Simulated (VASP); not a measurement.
# Cl2O (antifluorite type) (Fm-3m) in VASP: a series of runs, part 2 of 2

VASP 6.6.1.

## 3. Single point, PBE

This run uses another cell than the first one, of 18.55 Å³/atom.

File INCAR:

```
PREC = Accurate ; ENCUT = 520
EDIFF = 1E-7 ; ISMEAR = -1
SIGMA = 0.06122561905347299 ; LREAL = False
LASPH = True ; NELM = 100
ALGO = Normal ; ISIF = 2
LWAVE = False ; LCHARG = True
GGA = PE ; LELF = True
LVHAR = True ; NBANDS = 17
```

File KPOINTS:

```
regular mesh
0
Gamma
  16 16 16
```

File POSCAR:

```
Cl2O
1.0
    0.0000000000      3.0301258652      3.0301258652
    3.0301258652      0.0000000000      3.0301258652
    3.0301258652      3.0301258652      0.0000000000
Cl O
2 1
Direct
    0.2500000000      0.2500000000      0.2500000000
    0.7500000000      0.7500000000      0.7500000000
    0.0000000000      0.0000000000      0.0000000000
```

Potentials or basis: VASP PAW PBE potentials, release 64 (Cl, O).

Run with:

```bash
> cat potpaw_PBE.64/Cl/POTCAR potpaw_PBE.64/O/POTCAR > POTCAR
> mpirun -np 1 vasp_std > vasp.out
```

OUTCAR:

```text
PREC = Accurate
   ENCUT = 520
   EDIFF = 1E-7
   ISMEAR = -1
   LREAL = False
   LASPH = True
   NELM = 100
   ISIF = 2
   GGA = PE

 ion  position               nearest neighbor table
   1  0.250  0.250  0.250-
   2  0.750  0.750  0.750-
   3  0.000  0.000  0.000-

  LATTYP: Found a face centered cubic cell.
 ALAT       =     6.0602517304

  Lattice vectors:

 A1 = (   0.0000000000,   3.0301258652,   3.0301258652)
 A2 = (   3.0301258652,   0.0000000000,   3.0301258652)
 A3 = (   3.0301258652,   3.0301258652,   0.0000000000)

Analysis of symmetry for initial positions (statically):
=====================================================================
 Subroutine PRICEL returns:
 Original cell was already a primitive cell.

 Routine SETGRP: Setting up the symmetry group for a
 face centered cubic supercell.

 Subroutine GETGRP returns: Found 48 space group operations
 (whereof 48 operations were pure point group operations)
 out of a pool of 48 trial point group operations.

The static configuration has the point symmetry O_h .

Analysis of symmetry for dynamics (positions and initial velocities):
=====================================================================
 Subroutine PRICEL returns:
 Original cell was already a primitive cell.

 Routine SETGRP: Setting up the symmetry group for a
 face centered cubic supercell.

 Subroutine GETGRP returns: Found 48 space group operations
 (whereof 48 operations were pure point group operations)
 out of a pool of 48 trial point group operations.

The dynamic configuration has the point symmetry O_h .

 Subroutine INISYM returns: Found 48 space group operations
 (whereof 48 operations are pure point group operations),
 and found     1 'primitive' translations

[... 107 lines left out ...]
   NELECT =      20.0000    total number of electrons
   NUPDOWN=      -1.0000    fix difference up-down
   EMIN   =  10.00;   EMAX   =-10.00  energy-range for DOS
   EFERMI =   0.00;   METHOD = LEGACY
   ISMEAR =    -1;   SIGMA  =   0.06  broadening in eV -4-tet -1-fermi 0-gaus
   EFERMI_NEDOS =   21; number of points for ismear=-14 and -15
   IALGO  =     38    algorithm
   IMIX   =      4    mixing-type and parameters
     AMIX     =   0.40;   BMIX     =  1.00
     AMIX_MAG =   1.60;   BMIX_MAG =  1.00
  volume/ion in A,a.u.               =      18.55       125.17
  Fermi-wavevector in a.u.,A,eV,Ry     =   1.163985  2.199613 18.434014  1.354862
  Thomas-Fermi vector in A             =   2.300529
   LORBIT       =      0    0 simple, 1 ext, 2 COOP (PROOUT), +10 PAW based schemes
   GGA     = PE    functional components
   LHFCALC =     F    Hartree Fock is set to
   AEXX    =    0.0000 exact exchange contribution
   IVDW    =     0    specifies the selected vdW correction
   LEPSILON=     F    determine dielectric tensor
   LRPA    =     F    only Hartree local field effects (RPA)
 non-spin polarized calculation
  energy-cutoff  :      520.00
  volume of cell :       55.64
 maximum number of plane-waves:      1524
   NGX = 15   NGY = 15   NGZ = 15

 number of electron      20.0000003 magnetization

 Free energy of the ion-electron system (eV)
  ---------------------------------------------------
  ext. energy  EPLUGINS =         0.00000000
  ---------------------------------------------------
  free energy    TOTEN  =        -3.98053287 eV

  energy without entropy =       -3.88300036  energy(sigma->0) =       -3.93176661

 E-fermi :   1.1745     XC(G=0):  -9.3256

 val. band max:        1.1712889480   @ k =   0.5000   0.0000   0.0000
 cond. band min:       1.1755737374   @ k =  -0.2500   0.1250   0.0000
 fundamental gap:      0.0042847894
 Fermi energy:         1.1745459821

 k-point     1 :       0.0000    0.0000    0.0000
  band No.  band energies     occupation
      1     -16.0626      2.00000
      2     -12.9075      2.00000
      3     -11.9607      2.00000
      4      -1.6433      2.00000
      5      -1.6433      2.00000
      6      -1.6433      2.00000
[... 457 lines left out ...]
      4      -1.9694      2.00000
      5      -1.8976      2.00000
      6      -1.5673      2.00000
[... 9 lines left out ...]
     16      12.2977      0.00000
     17      12.4284      0.00000

 [... further k-points ...]
[... 5 lines left out ...]
  --------------------------------------------------------------------------------------
  -------------------------------------------------------------------------------------
  Total       -0.3181187     -0.3181187     -0.3181187      0.0000000      0.0000000      0.0000000
  in kB       -9.1598386     -9.1598386     -9.1598386      0.0000000      0.0000000      0.0000000
  external PRESSURE =      -9.1598386 kB  Pullay stress =       0.0000000 kB

 VOLUME and BASIS-vectors are now :
 -----------------------------------------------------------------------------
  energy-cutoff  :      520.00
  volume of cell :       55.64
      direct lattice vectors                 reciprocal lattice vectors
     0.000000000  3.030125865  3.030125865    -0.165009647  0.165009647  0.165009647
     3.030125865  0.000000000  3.030125865     0.165009647 -0.165009647  0.165009647
     3.030125865  3.030125865  0.000000000     0.165009647  0.165009647 -0.165009647

 POSITION                                       TOTAL-FORCE (eV/Angst)
 -----------------------------------------------------------------------------------
      1.51506      1.51506      1.51506         0.000000      0.000000      0.000000
      4.54519      4.54519      4.54519        -0.000000     -0.000000     -0.000000
      0.00000      0.00000      0.00000        -0.000000     -0.000000      0.000000
 -----------------------------------------------------------------------------------
    total drift:                                0.000000     -0.000000      0.000000

  FREE ENERGIE OF THE ION-ELECTRON SYSTEM (eV)
  ---------------------------------------------------
  free  energy   TOTEN  =        -3.9805328696 eV

  energy  without entropy=       -3.8830003577  energy(sigma->0) =       -3.93176661
```

OSZICAR:

```text
N       E                     dE             d eps       ncg     rms          rms(c)
DAV:   1     0.993327562514E+02    0.99333E+02   -0.93388E+03  4930   0.104E+03
DAV:   2    -0.991001882264E-01   -0.99432E+02   -0.96987E+02  6353   0.197E+02
DAV:   3    -0.467752703418E+01   -0.45784E+01   -0.45167E+01  5949   0.453E+01
[... 14 lines left out ...]
DAV:  18    -0.398053574939E+01    0.12585E-04   -0.35564E-05  5689   0.306E-02    0.192E-02
DAV:  19    -0.398053398447E+01    0.17649E-05   -0.34590E-06  6642   0.131E-02    0.824E-03
DAV:  20    -0.398053304191E+01    0.94256E-06   -0.19882E-06  5329   0.966E-03    0.116E-03
DAV:  21    -0.398053291615E+01    0.12576E-06   -0.24951E-08  3215   0.114E-03    0.165E-03
DAV:  22    -0.398053286957E+01    0.46578E-07   -0.73135E-09  2944   0.484E-04
   1 F= -.39805329E+01 E0= -.39317666E+01  d E =-.975325E-01
```

Wall time 2.2 min (1 thread of Intel Xeon Platinum 8488C (Sapphire Rapids), shared host); peak memory 0.24 GiB.

What came out:

```
Free energy            : -3.9805 eV
Pressure               : -0.9 GPa
Band gap on the k mesh : zero (bands 10 and 11 overlap by 0.30 eV)
```

Levels at points of the mesh, in eV from the Fermi level:
```csv
k point,band 7,band 8,band 9,band 10,band 11,band 12,band 13,band 14
"(0.00, 0.00, 0.00)",-2.41,-2.41,-2.41,0.25,0.25,0.25,8.86,9.98
"(0.50, 0.00, 0.00)",-2.03,-2.03,-1.66,0.00,0.19,0.19,9.83,12.23
"(0.50, 0.50, 0.00)",-1.23,-0.19,-0.19,0.08,0.08,0.22,8.21,11.58
```

## 4. Single point, PBE

This run uses another cell than the first one, of 19.28 Å³/atom.

File INCAR:

```
SYSTEM = Cl2O
PREC     = Accurate       ! precision mode
ENCUT    = 600            ! plane-wave cutoff, eV
EDIFF    = 1E-6           ! SCF threshold, eV
ISMEAR   = -1             ! smearing method
SIGMA    = 0.06122561905347299 ! smearing width, eV
LREAL    = .FALSE.        ! projectors in reciprocal space
LASPH    = .TRUE.         ! aspherical terms in the spheres
NELM     = 120            ! most SCF steps
ALGO     = Normal         ! electronic algorithm
ISIF     = 2              ! what is computed and relaxed
LWAVE    = .FALSE.        ! write WAVECAR
LCHARG   = .TRUE.         ! write CHGCAR
GGA      = PE             ! functional
LELF     = .TRUE.         ! ELF
LVHAR    = .TRUE.       
NBANDS   = 17             ! bands
GGA_COMPAT= .FALSE.
```

File KPOINTS:

```
Automatic mesh
0
G
  31 31 31
  0 0 0
```

File POSCAR:

```
Cl2O
1.0
    0.0000000000      3.0692285762      3.0692285762
    3.0692285762      0.0000000000      3.0692285762
    3.0692285762      3.0692285762      0.0000000000
Cl O
2 1
Direct
    0.2500000000      0.2500000000      0.2500000000
    0.7500000000      0.7500000000      0.7500000000
    0.0000000000      0.0000000000      0.0000000000
```

Run with:

```bash
> cat potpaw_PBE.64/Cl/POTCAR potpaw_PBE.64/O/POTCAR > POTCAR
> mpirun -np 1 vasp_std > vasp.out
```

Wall time 30 min (1 thread of Oxide Virtual Turin-like, shared host); peak memory 0.8 GiB.

It converged, with:

```
Free energy            : -3.9606 eV
Pressure               : -2.2 GPa
Band gap on the k mesh : zero (bands 10 and 11 overlap by 0.28 eV)
```

Levels at points of the mesh, in eV from the Fermi level:
```
           k point  band 6  band 7  band 8  band 9  band 10  band 11  band 12  band 13  band 14  band 15
(0.00, 0.00, 0.00)   -2.65   -2.27   -2.27   -2.27     0.24     0.24     0.24     8.76    10.10    10.10
```

## 5. Single point, PBE

This run uses another cell than the first one, of 17.09 Å³/atom.

File INCAR:

```
SYSTEM = Cl2O
ALGO = Normal
EDIFF = 1E-6
ENCUT = 600
GGA = PE
GGA_COMPAT = .False.
ISIF = 2
ISMEAR = -1
LASPH = .True.
LCHARG = .True.
LELF = .True.
LREAL = .False.
LVHAR = .True.
LWAVE = .False.
NBANDS = 17
NELM = 120
PREC = Accurate
SIGMA = 0.06122561905347299
```

File KPOINTS:

```
k-points
0
Gamma
  31 31 31
  0 0 0
```

File POSCAR:

```
Cl2O
1.0
    0.0000000000      2.9487405529      2.9487405529
    2.9487405529      0.0000000000      2.9487405529
    2.9487405529      2.9487405529      0.0000000000
Cl O
2 1
Direct
    0.2500000000      0.2500000000      0.2500000000
    0.7500000000      0.7500000000      0.7500000000
    0.0000000000      0.0000000000      0.0000000000
```

Potentials or basis: VASP PAW PBE potentials, release 64 (Cl, O).

Run with:

```bash
> cat potpaw_PBE.64/Cl/POTCAR potpaw_PBE.64/O/POTCAR > POTCAR
> mpirun -np 1 vasp_std > vasp.out
```

OUTCAR:

```text
SYSTEM = Cl2O
   EDIFF = 1E-6
   ENCUT = 600
   GGA = PE
   ISIF = 2
   ISMEAR = -1
   LASPH = .True.
   LREAL = .False.
   NELM = 120
   PREC = Accurate

 ion  position               nearest neighbor table
   1  0.250  0.250  0.250-
   2  0.750  0.750  0.750-
   3  0.000  0.000  0.000-

  LATTYP: Found a face centered cubic cell.
 ALAT       =     5.8974811058

  Lattice vectors:

 A1 = (   0.0000000000,   2.9487405529,   2.9487405529)
[... 193 lines left out ...]
      6      -1.0750      2.00000
[... 457 lines left out ...]
      4      -1.7126      2.00000
      5      -1.6251      2.00000
      6      -1.3508      2.00000
[... 9 lines left out ...]
     16      14.0057      0.00000
     17      14.0903      0.00000

 [... further k-points ...]
[... 5 lines left out ...]
  --------------------------------------------------------------------------------------
  -------------------------------------------------------------------------------------
  Total        0.9119389      0.9119389      0.9119389      0.0000000     -0.0000000      0.0000000
  in kB       28.4928976     28.4928976     28.4928976      0.0000000     -0.0000000      0.0000000
  external PRESSURE =      28.4928976 kB  Pullay stress =       0.0000000 kB

 VOLUME and BASIS-vectors are now :
 -----------------------------------------------------------------------------
  energy-cutoff  :      600.00
  volume of cell :       51.28
      direct lattice vectors                 reciprocal lattice vectors
     0.000000000  2.948740553  2.948740553    -0.169563918  0.169563918  0.169563918
     2.948740553  0.000000000  2.948740553     0.169563918 -0.169563918  0.169563918
     2.948740553  2.948740553  0.000000000     0.169563918  0.169563918 -0.169563918

 POSITION                                       TOTAL-FORCE (eV/Angst)
 -----------------------------------------------------------------------------------
      1.47437      1.47437      1.47437        -0.000000      0.000000      0.000000
      4.42311      4.42311      4.42311         0.000000     -0.000000     -0.000000
      0.00000      0.00000      0.00000         0.000000      0.000000      0.000000
 -----------------------------------------------------------------------------------
    total drift:                                0.000000      0.000000      0.000000

  FREE ENERGIE OF THE ION-ELECTRON SYSTEM (eV)
  ---------------------------------------------------
  free  energy   TOTEN  =        -3.9553897530 eV

  energy  without entropy=       -3.8653187130  energy(sigma->0) =       -3.91035423
```

stdout:

```text
POSCAR found type information on POSCAR ClO
 POSCAR found :  2 types and       3 ions
 scaLAPACK will be used
 LDA part: xc-table for (Slater+PW92), standard interpolation
 POSCAR, INCAR and KPOINTS ok, starting setup
 FFT: planning ... GRIDC
 FFT: planning ... GRID_SOFT
 FFT: planning ... GRID
 WAVECAR not read
 entering main loop
```

It took 19 min on 1 thread of Oxide Virtual Turin-like, shared host; peak memory 0.73 GiB.

Results:

* Free energy: -3.9554 eV
* Pressure: 2.8 GPa
* Band gap on the k mesh: zero (bands 10 and 11 overlap by 0.35 eV)

Levels at points of the mesh, in eV from the Fermi level:
```tsv
k point	band 7	band 8	band 9	band 10	band 11	band 12	band 13	band 14
(0.00, 0.00, 0.00)	-2.73	-2.73	-2.73	0.26	0.26	0.26	9.07	9.68
```

## 6. Summary

```tsv
cell	k mesh	cutoff (eV)	gap on the mesh (eV)	pressure (GPa)
a = 4.257 Å, angles 60.0°, 3 atoms	16 × 16 × 16	520	none	-0.1
a = 4.285 Å, angles 60.0°, 3 atoms	16 × 16 × 16	520	none	-0.9
a = 4.341 Å, angles 60.0°, 3 atoms	31 × 31 × 31	600	none	-2.2
a = 4.170 Å, angles 60.0°, 3 atoms	31 × 31 × 31	600	none	2.8
```

Alike in all rows: task single point; level PBE; potentials or basis VASP PAW PBE potentials, release 64 (Cl, O); no spin polarisation; smearing fermi-dirac 0.0612256 eV.

Total energies depend on the potentials used, so only differences within one code and one set of settings carry meaning.
